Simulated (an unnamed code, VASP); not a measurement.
# Fe3N in VASP and in the unnamed code

File INCAR:

```
SYSTEM = Fe3N
PREC = Accurate
ENCUT = 520
EDIFF = 1E-6
ISMEAR = 0
SIGMA = 0.03
LREAL = .FALSE.
LASPH = .TRUE.
NELM = 150
ALGO = Normal
ISIF = 2
LWAVE = .FALSE.
LCHARG = .TRUE.
ISPIN = 2
MAGMOM = 4 4 4 -4 -4 -4 0 0
LORBIT = 11
LMAXMIX = 4
LDAU = .TRUE.
LDAUTYPE = 2
LDAUL = 2 -1
LDAUU = 4.9 0
LDAUJ = 0 0
LDAUPRINT = 1
GGA = CA
LELF = .TRUE.
LVHAR = .TRUE.
NBANDS = 43
```

File KPOINTS:

```
Automatic mesh
0
G
  5 5 5
  0 0 0
```

POSCAR

```
Fe3N
1.0
    4.7890018800      0.0000000000      0.0000000000
   -2.3945009400      4.1473972900      0.0000000000
    0.0000000000      0.0000000000      4.4100000000
Fe N
6 2
Direct
    0.3333000000      0.3333000000      0.0000000000
    0.6667000000      0.0000000000      0.0000000000
    0.0000000000      0.6667000000      0.0000000000
    0.6667000000      0.6667000000      0.5000000000
    0.0000000000      0.3333000000      0.5000000000
    0.3333000000      0.0000000000      0.5000000000
    0.3333333300      0.6666666700      0.2500000000
    0.6666666700      0.3333333300      0.7500000000
```

Input for the unnamed code:

```yaml
crystal:
  lattice:
    - [4.78900188, 0.0, 0.0]
    - [-2.39450094, 4.14739729, 0.0]
    - [0.0, 0.0, 4.41]
  atoms:
    - { symbol: Fe, position: [0.3333, 0.3333, 0.0], spin: 4.0 }
    - { symbol: Fe, position: [0.6667, 0.0, 0.0], spin: 4.0 }
    - { symbol: Fe, position: [0.0, 0.6667, 0.0], spin: 4.0 }
    - { symbol: Fe, position: [0.6667, 0.6667, 0.5], spin: -4.0 }
    - { symbol: Fe, position: [0.0, 0.3333, 0.5], spin: -4.0 }
    - { symbol: Fe, position: [0.3333, 0.0, 0.5], spin: -4.0 }
    - { symbol: "N", position: [0.33333333, 0.66666667, 0.25] }
    - { symbol: "N", position: [0.66666667, 0.33333333, 0.75] }
magnetization:
  spin_polarized: true
hamiltonian:
  xc: lda
  pseudopotentials: { kind: paw }
  hubbard: { sites: [{ species: Fe, l: d, u_eff: 4.9 }] }
basis:
  ecutwfc: 420
kpoints:
  mp_grid: { grid: [5, 5, 5] }
scf:
  occupations: { method: gaussian, width: 0.03 }
  lower_state_search: "off"
output:
  forces: true
  stress: true
```

Alike in both runs: task single point; functional LDA; k mesh 5 × 5 × 5; occupations gaussian, width 0.03 eV; collinear spin; Hubbard terms Fe d U = 4.9 eV.

|  | VASP | unnamed code |
| --- | --- | --- |
| version | VASP 6.6.1 | unnamed code |
| potentials or method | VASP PAW LDA potentials, release 64 (Fe, N) | PAW, plane waves, scalar-relativistic |
| plane-wave cutoff (eV) | 520 | 420 |
| valence electrons in the cell | 58 | 106 |

```csv
,VASP,unnamed code,unnamed code less VASP
pressure (GPa),2.5,8.4,+5.86
"traceless stress, the component that is largest in VASP (GPa)",5.07,5.02,-0.052
rms of the force components (eV/Å),0.041,0.067,+0.0267
net moment per atom (μB),0.00,0.00,+0.001
size of the moment on the site where the two differ most (μB),3.07,2.64,-0.431
```

LDA's correlation is that of Perdew and Zunger in VASP and of Perdew and Wang (1992) in the unnamed code. Site moments also hang on the region over which each program counts them. The programs project onto different local orbitals, so the same U acts differently, and such runs can settle in different states. Atom by atom the forces differ by 0.027 eV/Å (rms over components). VASP's potentials hold 58 valence electrons a cell and the unnamed code's 106, so a difference there can come from the potentials and not from the codes. The unnamed code's warnings: filled band counts differ across k points.
